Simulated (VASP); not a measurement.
# Ni (Pm-3m) in VASP: single point with PBE

Aim: the single point of Ni with PBE.

Program: VASP 6.6.1. These are calculated values, not measurements. Logs are shortened: lines on timing, memory, paths and dates and some standing lists are left out, and cuts for length are marked.

### Step 1. The cell of the first run

It takes space group Pm-3m (No. 221, cubic). The conventional cell has a = 2.329 Å, b = 2.329 Å, c = 2.329 Å, α = 90.00°, β = 90.00°, γ = 90.00°. Ni (site symmetry m-3m) has 6 Ni at 2.33 Å within 3.1 Å.

### Step 2. Single point, PBE, non-collinear spin, typed start, spin-orbit coupling

Contents of INCAR:

```
  PREC = Accurate
  ENCUT = 520
  EDIFF = 1E-6
  ISMEAR = -1
  SIGMA = 0.05
  LREAL = False
  LASPH = True
  NELM = 150
  ALGO = Normal
  ISIF = 2
  LWAVE = False
  LCHARG = True
  MAGMOM = 0 0 1.5
  LORBIT = 11
  LSORBIT = True
  GGA_COMPAT = False
  LORBMOM = True
  LMAXMIX = 4
  GGA = PE
  LVHAR = True
  NBANDS = 21
```

Contents of KPOINTS:

```
regular mesh
0
Gamma
  16 16 16
```

Contents of POSCAR:

```
Ni
1.0
    2.3292659376      0.0000000000      0.0000000000
    0.0000000000      2.3292659376      0.0000000000
    0.0000000000      0.0000000000      2.3292659376
Ni
1
Direct
    0.0000000000      0.0000000000      0.0000000000
```

Potentials or basis: VASP PAW PBE potentials, release 64 (Ni).

Launch:

```
cat potpaw_PBE.64/Ni/POTCAR > POTCAR
mpirun -np 1 vasp_ncl > vasp.out
```

OUTCAR:

```text
PREC = Accurate
   ENCUT = 520
   EDIFF = 1E-6
   ISMEAR = -1
   LREAL = False
   LASPH = True
   NELM = 150
   ISIF = 2
   LORBIT = 11
   LSORBIT = True
   GGA = PE

 ion  position               nearest neighbor table
   1  0.000  0.000  0.000-

  LATTYP: Found a simple cubic cell.
 ALAT       =     2.3292659376

  Lattice vectors:

 A1 = (   2.3292659376,   0.0000000000,   0.0000000000)
 A2 = (   0.0000000000,   2.3292659376,   0.0000000000)
 A3 = (   0.0000000000,   0.0000000000,   2.3292659376)

Analysis of symmetry for initial positions (statically):
=====================================================================
 Subroutine PRICEL returns:
 Original cell was already a primitive cell.

 Routine SETGRP: Setting up the symmetry group for a
 simple cubic supercell.

 Subroutine GETGRP returns: Found 48 space group operations
[... 9 lines left out ...]

 Routine SETGRP: Setting up the symmetry group for a
 simple cubic supercell.

 Subroutine GETGRP returns: Found 48 space group operations
 (whereof 48 operations were pure point group operations)
 out of a pool of 48 trial point group operations.

The dynamic configuration has the point symmetry O_h .

Analysis of structural, dynamic, and magnetic symmetry:
=====================================================================
 Subroutine PRICEL returns:
 Original cell was already a primitive cell.

 Routine SETGRP: Setting up the symmetry group for a
 simple cubic supercell.

 Subroutine GETGRP returns: Found  8 space group operations
 (whereof  8 operations were pure point group operations)
 out of a pool of 48 trial point group operations.

The overall configuration has the point symmetry C_4h.

 Subroutine INISYM returns: Found  8 space group operations
 (whereof  8 operations are pure point group operations),
 and found     1 'primitive' translations

----------------------------------------------------------------------------------------

                                     Primitive cell

  volume of cell :      12.6374

  direct lattice vectors                    reciprocal lattice vectors
     2.329265938  0.000000000  0.000000000     0.429319806  0.000000000  0.000000000
     0.000000000  2.329265938  0.000000000     0.000000000  0.429319806  0.000000000
     0.000000000  0.000000000  2.329265938     0.000000000  0.000000000  0.429319806

  length of vectors
     2.329265938  2.329265938  2.329265938     0.429319806  0.429319806  0.429319806

  position of ions in fractional coordinates (direct lattice)
     0.000000000  0.000000000  0.000000000

  ion indices of the primitive-cell ions
   primitive index   ion index
                 1           1

----------------------------------------------------------------------------------------

 KPOINTS: regular mesh

Automatic generation of k-mesh.
 Grid dimensions read from file:
 generate k-points for:   16   16   16

 Generating k-lattice:

  Cartesian coordinates                     Fractional coordinates (reciprocal lattice)
     0.026832488  0.000000000  0.000000000     0.062500000  0.000000000  0.000000000
     0.000000000  0.026832488  0.000000000     0.000000000  0.062500000  0.000000000
     0.000000000  0.000000000  0.026832488     0.000000000  0.000000000  0.062500000

  Length of vectors
     0.026832488  0.026832488  0.026832488

  Shift w.r.t. Gamma in fractional coordinates (k-lattice)
     0.000000000  0.000000000  0.000000000

 Subroutine IBZKPT returns following result:
 ===========================================

 Found    594 irreducible k-points:

 Following reciprocal coordinates:
            Coordinates               Weight
  0.000000  0.000000  0.000000      1.000000
  0.062500  0.000000  0.000000      4.000000
  0.000000  0.000000  0.062500      2.000000
  0.125000  0.000000  0.000000      4.000000
  0.000000  0.000000  0.125000      2.000000
  0.187500  0.000000  0.000000      4.000000
[... 16 lines left out ...]
  0.125000 -0.062500  0.000000      4.000000
  0.187500  0.062500  0.000000      4.000000
 [... further k-points ...]
   k-points           NKPTS =    594   k-points in BZ     NKDIM =    594   number of bands    NBANDS=     21
   number of dos      NEDOS =    301   number of ions     NIONS =      1
   total plane-waves  NPLWV =   5832
   dimension x,y,z NGX =    18 NGY =   18 NGZ =   18
   dimension x,y,z NGXF=    36 NGYF=   36 NGZF=   36
   ions per type =               1
   NGX,Y,Z   is equivalent  to a cutoff of  12.85, 12.85, 12.85 a.u.
   NGXF,Y,Z  is equivalent  to a cutoff of  25.69, 25.69, 25.69 a.u.
 SYSTEM =  unknown system
   PREC   = accura    normal or accurate (medium, high low for compatibility)
   ISTART =      0    job   : 0-new  1-cont  2-samecut
   ICHARG =      2    charge: 1-file 2-atom 10-const
   ISPIN  =      1    spin polarized calculation?
   LNONCOLLINEAR =      T non collinear calculations
   LSORBIT =      T    spin-orbit coupling
   LASPH  =      T    aspherical Exc in radial PAW
   ENCUT  =  520.0 eV  38.22 Ry    6.18 a.u.   4.33  4.33  4.33*2*pi/ulx,y,z
   NELM   =    150;   NELMIN=  2; NELMDL= -5     # of ELM steps
   EDIFF  = 0.1E-05   stopping-criterion for ELM
   LREAL  =      F    real-space projection
   EDIFFG = 0.1E-04   stopping-criterion for IOM
   NSW    =      0    number of steps for IOM
   IBRION =     -1    ionic relax: 0-MD 1-quasi-New 2-CG
   NFREE  =      0    steps in history (QN), initial steepest desc. (CG)
   ISIF   =      2    stress and relaxation
   ISYM   =      2    0-nonsym 1-usesym 2-fastsym
   POTIM  = 0.5000    time-step for ionic-motion
   TEBEG  =    0.0;   TEEND  =   0.0 temperature during run
   PSTRESS=    0.0 pullay stress
   NELECT =      10.0000    total number of electrons
   NUPDOWN=      -1.0000    fix difference up-down
   EMIN   =  10.00;   EMAX   =-10.00  energy-range for DOS
   EFERMI =   0.00;   METHOD = LEGACY
   ISMEAR =    -1;   SIGMA  =   0.05  broadening in eV -4-tet -1-fermi 0-gaus
   EFERMI_NEDOS =   21; number of points for ismear=-14 and -15
   IALGO  =     38    algorithm
   IMIX   =      4    mixing-type and parameters
     AMIX     =   0.40;   BMIX     =  1.00
     AMIX_MAG =   1.60;   BMIX_MAG =  1.00
  volume/ion in A,a.u.               =      12.64        85.28
  Fermi-wavevector in a.u.,A,eV,Ry     =   1.514220  2.861462 31.196300  2.292863
  Thomas-Fermi vector in A             =   2.623907
   LORBIT       =     11    0 simple, 1 ext, 2 COOP (PROOUT), +10 PAW based schemes
   GGA     = PE    functional components
   LHFCALC =     F    Hartree Fock is set to
   AEXX    =    0.0000 exact exchange contribution
   IVDW    =     0    specifies the selected vdW correction
   LEPSILON=     F    determine dielectric tensor
   LRPA    =     F    only Hartree local field effects (RPA)
  energy-cutoff  :      520.00
  volume of cell :       12.64
 maximum number of plane-waves:       720
 NGX is ok and might be reduce to    18
   NGX =  9   NGY =  9   NGZ =  9

 number of electron      10.0000018 magnetization      -0.0000000     -0.0000000      0.5370463

 number of electron      10.0000018 magnetization       0.0000000     -0.0000000      0.5367959

 number of electron      10.0000018 magnetization       0.0000000      0.0000000      0.5367688

 Free energy of the ion-electron system (eV)
  ---------------------------------------------------
  ext. energy  EPLUGINS =         0.00000000
  ---------------------------------------------------
  free energy    TOTEN  =        -4.79422059 eV

  energy without entropy =       -4.77846798  energy(sigma->0) =       -4.78634428

 E-fermi :   7.4312     XC(G=0): -12.2964

 val. band max:        7.4305558845   @ k =   0.0000   0.3125   0.3125
 cond. band min:       7.4314987772   @ k =   0.3750  -0.1875   0.0000
 fundamental gap:      0.0009428927
 Fermi energy:         7.4312136612

 k-point     1 :       0.0000    0.0000    0.0000
  band No.  band energies     occupation
      1      -0.5410      1.00000
      2      -0.5182      1.00000
      3       3.8524      1.00000
      4       3.8534      1.00000
      5       4.2899      1.00000
      6       4.2905      1.00000
[... 550 lines left out ...]
      5       4.4643      1.00000
      6       4.7495      1.00000
[... 13 lines left out ...]
     20      31.6768      0.00000
     21      34.3033      0.00000

 [... further k-points ...]
[... 5 lines left out ...]
  --------------------------------------------------------------------------------------
  -------------------------------------------------------------------------------------
  Total       -0.0079857     -0.0079857     -0.0089169     -0.0000001      0.0000000      0.0000000
  in kB       -1.0124334     -1.0124334     -1.1304907     -0.0000115      0.0000000      0.0000000
  external PRESSURE =      -1.0517858 kB  Pullay stress =       0.0000000 kB

 VOLUME and BASIS-vectors are now :
 -----------------------------------------------------------------------------
  energy-cutoff  :      520.00
  volume of cell :       12.64
      direct lattice vectors                 reciprocal lattice vectors
     2.329265938  0.000000000  0.000000000     0.429319806  0.000000000  0.000000000
     0.000000000  2.329265938  0.000000000     0.000000000  0.429319806  0.000000000
     0.000000000  0.000000000  2.329265938     0.000000000  0.000000000  0.429319806

 POSITION                                       TOTAL-FORCE (eV/Angst)
 -----------------------------------------------------------------------------------
      0.00000      0.00000      0.00000         0.000000      0.000000      0.000000
 -----------------------------------------------------------------------------------
    total drift:                               -0.000000      0.000000      0.000000

  FREE ENERGIE OF THE ION-ELECTRON SYSTEM (eV)
  ---------------------------------------------------
  free  energy   TOTEN  =        -4.7942205918 eV

  energy  without entropy=       -4.7784679772  energy(sigma->0) =       -4.78634428

 orbital moment (x)

 # of ion     p       d       tot
 ----------------------------------------
  1         0.000   0.000   0.000
 ----------------------------------------
            0.000   0.000   0.000

 orbital moment (y)

 # of ion     p       d       tot
 ----------------------------------------
  1        -0.000   0.000   0.000
 ----------------------------------------
           -0.000   0.000   0.000

 orbital moment (z)

 # of ion     p       d       tot
 ----------------------------------------
  1         0.000   0.066   0.066
 ----------------------------------------
            0.000   0.066   0.066

 Spin-Orbit-Coupling matrix elements

 Ion:    1  E_soc:     -0.0206319
 l=   1
     0.0000000    -0.0003452    -0.0003439
    -0.0003452     0.0000000    -0.0003452
    -0.0003439    -0.0003452     0.0000000
 l=   2
     0.0000000    -0.0009817     0.0000000    -0.0009817    -0.0020745
    -0.0009817     0.0000000    -0.0014717    -0.0013055    -0.0004974
     0.0000000    -0.0014717     0.0000000    -0.0014717     0.0000000
    -0.0009817    -0.0013055    -0.0014717     0.0000000    -0.0004974
    -0.0020745    -0.0004974     0.0000000    -0.0004974     0.0000000
 l=   3
     0.0000000     0.0000000     0.0000000     0.0000000     0.0000000     0.0000000     0.0000000
     0.0000000     0.0000000     0.0000000     0.0000000     0.0000000     0.0000000     0.0000000
     0.0000000     0.0000000     0.0000000     0.0000000     0.0000000     0.0000000     0.0000000
     0.0000000     0.0000000     0.0000000     0.0000000     0.0000000     0.0000000     0.0000000
     0.0000000     0.0000000     0.0000000     0.0000000     0.0000000     0.0000000     0.0000000
     0.0000000     0.0000000     0.0000000     0.0000000     0.0000000     0.0000000     0.0000000
     0.0000000     0.0000000     0.0000000     0.0000000     0.0000000     0.0000000     0.0000000

 total charge

# of ion       s       p       d       tot
------------------------------------------
    1        0.508   0.385   8.352   9.245

 magnetization (x)

# of ion       s       p       d       tot
------------------------------------------
    1       -0.000  -0.000   0.000  -0.000

 magnetization (y)

# of ion       s       p       d       tot
------------------------------------------
    1        0.000  -0.000  -0.000  -0.000

 magnetization (z)

# of ion       s       p       d       tot
------------------------------------------
    1       -0.000  -0.002   0.543   0.541
```

Wall time 6 min (1 thread of Intel Xeon Platinum 8488C (Sapphire Rapids), shared host); peak memory 0.33 GiB.

What came out:

| Property | Result |
| --- | --- |
| Free energy | -4.7942 eV |
| Pressure | -0.1 GPa |
| Net moment | 0.54 μB per cell |
| Valence electrons inside the program's atomic spheres | Ni 9.24 |

Moments on the atoms (μB; x, y, z):
```
Ni  0.00 0.00 0.54
```
